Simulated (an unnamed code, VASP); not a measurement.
## One calculation of Ga, two programs

```
CELL_PARAMETERS angstrom
1.42327 -4.04033 0.00000
1.34274 4.01267 0.00000
-0.11745 0.00117 3.32993
ATOMIC_POSITIONS crystal
Ga 0.13100 0.86900 0.75000
Ga 0.86900 0.13100 0.25000
```

Alike in both runs: functional PBEsol; k mesh 8 × 9 × 7; occupations fermi-dirac, width 0.05 eV; no spin polarisation.

|  | VASP | unnamed code |
| --- | --- | --- |
| version | VASP 6.6.1 | unnamed code |
| potentials or method | VASP PAW PBE potentials, release 64 (Ga_d) | unnamed-code PAW |
| plane-wave cutoff (eV) | 520 | 420 |
| valence electrons in the cell | 26 | 26 |
| task | single point | band structure |

```tsv
	VASP	unnamed code	unnamed code less VASP
gap on the k mesh at the Fermi level (eV)	none	none	-
pressure (GPa)	-1.6	-1.7	-0.06
traceless stress, the component that is largest in VASP (GPa)	1.28	1.27	-0.012
rms of the force components (eV/Å)	0.135	0.134	-0.0007
```

VASP's potentials were made for PBE, not for PBEsol. Atom by atom the forces differ by 0.001 eV/Å (rms over components). A gap of «none» marks a metal or a gap that the smearing closes. The functional is the same, so the differences come from potentials, cutoffs and numerics.

Run times:

- unnamed code: 4.8 s of wall time on 2 threads of an AMD EPYC 7R13 (Zen 3), started by `dft run input.yaml --threads 2 --pin off --max-ram 5632MiB --backend cpu --events-out ev --progress --plain --runs-dir out`.

Each time is that of a single run on a shared host, so it is rough. A time includes anything else that the run computed. The unnamed code was a development build.
